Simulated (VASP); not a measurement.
Here is a VASP 6.6.1 calculation.

File POSCAR:

```
TiAl
1.0
    2.8672622327      0.0000000000      0.0000000000
   -1.4336311163      2.4831219328      0.0000000000
    0.0000000000      0.0000000000      4.6780830000
Ti Al
1 1
Direct
    0.0714632266      0.0523147127      0.0277685989
    0.3333333333      0.6666666667      0.5000000000
```

The input INCAR.step1:

```
SYSTEM = TiAl
PREC     = Accurate       ! precision mode
ENCUT    = 550            ! plane-wave cutoff, eV
ISMEAR   = 0              ! smearing method
SIGMA    = 0.15           ! smearing width, eV
LREAL    = .False.        ! projectors in reciprocal space
LASPH    = .True.         ! aspherical terms in the spheres
NELM     = 120            ! most SCF steps
NBANDS   = 14             ! bands
GGA      = PE             ! functional
ALGO     = Normal         ! electronic algorithm
EDIFF    = 1E-5           ! SCF threshold, eV
LWAVE    = .True.         ! write WAVECAR
LCHARG   = .False.        ! write CHGCAR
GGA_COMPAT= .False.
```

The input INCAR.step2:

```
SYSTEM = TiAl
PREC     = Accurate       ! precision mode
ENCUT    = 550            ! plane-wave cutoff, eV
EDIFF    = 1E-6           ! SCF threshold, eV
ISMEAR   = 0              ! smearing method
SIGMA    = 0.15           ! smearing width, eV
LREAL    = .False.        ! projectors in reciprocal space
LASPH    = .True.         ! aspherical terms in the spheres
NELM     = 120            ! most SCF steps
ALGO     = Normal         ! electronic algorithm
ISIF     = 2              ! what is computed and relaxed
LWAVE    = .False.        ! write WAVECAR
LCHARG   = .True.         ! write CHGCAR
METAGGA  = R2SCAN         ! meta-GGA
LMIXTAU  = .True.       
LELF     = .True.         ! ELF
LVHAR    = .True.       
NBANDS   = 14             ! bands
ISTART   = 1            
GGA_COMPAT= .False.
```

Contents of KPOINTS:

```
Automatic mesh
0
Gamma
  18 18 10
  0 0 0
```

Potentials or basis: VASP PAW PBE potentials, release 64 (Ti_sv, Al).

Launch:

```sh
$ cat potpaw_PBE.64/Ti_sv/POTCAR potpaw_PBE.64/Al/POTCAR > POTCAR
$ cp INCAR.step1 INCAR
$ mpirun -np 1 vasp_std > vasp.out
$ cp INCAR.step2 INCAR
$ mpirun -np 1 vasp_std > vasp.out
```

Task: Estimate the band gap on the k mesh.

Result: Zero (an odd number of electrons rules out a gap without spin polarisation).

Task: What does it give for the pressure?

Result: 0.1 GPa.

Forces on the atoms (eV/Å):
```
Ti  -0.189 -0.283 -0.996
Al   0.189  0.283  0.996
```

Caveat: the cell differs from its parent crystal (all Ti atoms moved +0.225 Å, as atom 1 along Cartesian [1 1 1]); the PAW data sets were made with another functional, which shifts forces and pressure a little.

The r2SCAN single point behind this (2 atoms in its input) took 1.7 h (wall time) on one MPI rank of virtual AMD Turin. The host was shared, so the time is rough.
